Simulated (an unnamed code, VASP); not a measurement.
**SiO2 in VASP and in the unnamed code**

```
Si O
1.0
     4.98200    0.00000    0.00000
     0.00000    4.98200    0.00000
     0.00000    0.00000    6.96300
Si O
4 8
Direct
  0.79897 0.20103 0.75000
  0.70103 0.70103 0.50000
  0.20103 0.79897 0.25000
  0.29897 0.29897 0.00000
  0.10347 0.23989 0.82187
  0.26011 0.60347 0.07187
  0.89653 0.76011 0.32187
  0.73989 0.39653 0.57187
  0.60347 0.26011 0.92813
  0.76011 0.89653 0.67813
  0.39653 0.73989 0.42813
  0.23989 0.10347 0.17813
```

Alike in both runs: task relaxation of cell and atoms; functional PBEsol; k mesh 6 × 6 × 4; occupations fermi-dirac, width 0.05 eV; no spin polarisation.

```csv
,VASP,unnamed code
version,VASP 6.6.1,unnamed code
potentials or method,"VASP PAW PBE potentials, release 64 (Si, O)",unnamed-code PAW
plane-wave cutoff (eV),600,420
valence electrons in the cell,64,64
```

|  | VASP | unnamed code | unnamed code less VASP |
| --- | --- | --- | --- |
| gap on the k mesh at the Fermi level, each at its own relaxed structure (eV) | 5.57 | 5.57 | +0.008 |
| relaxed volume (Å³/atom) | 14.74 | 14.75 | +0.017 |
| relaxed length of the cell vector where the two differ most in proportion (Å) | 7.002 | 7.006 | +0.0041 |

VASP's potentials were made for PBE, not for PBEsol.

Noted on the unnamed code's run: the plane-wave basis is chosen anew once the cell has moved, so the energies of steps on either side of that aren't comparable.

How long it took:

|  | VASP | unnamed code |
| --- | --- | --- |
| wall time | not given | 38 s |
| run on | 1 core | 4 threads |
| processor | virtual AMD Turin | Arm Neoverse V2 |
| launch command | `mpirun -np 1 vasp_std > vasp.out` | `dft run input.yaml --threads 4 --pin off --max-ram 11264MiB --backend cpu --events-out ev --progress --plain --runs-dir out` |

Each time is that of a single run on a shared host, so it is rough. The unnamed code's time covers its whole relaxation, of 7 steps. The unnamed code was a development build. These times show the scale of the cost.
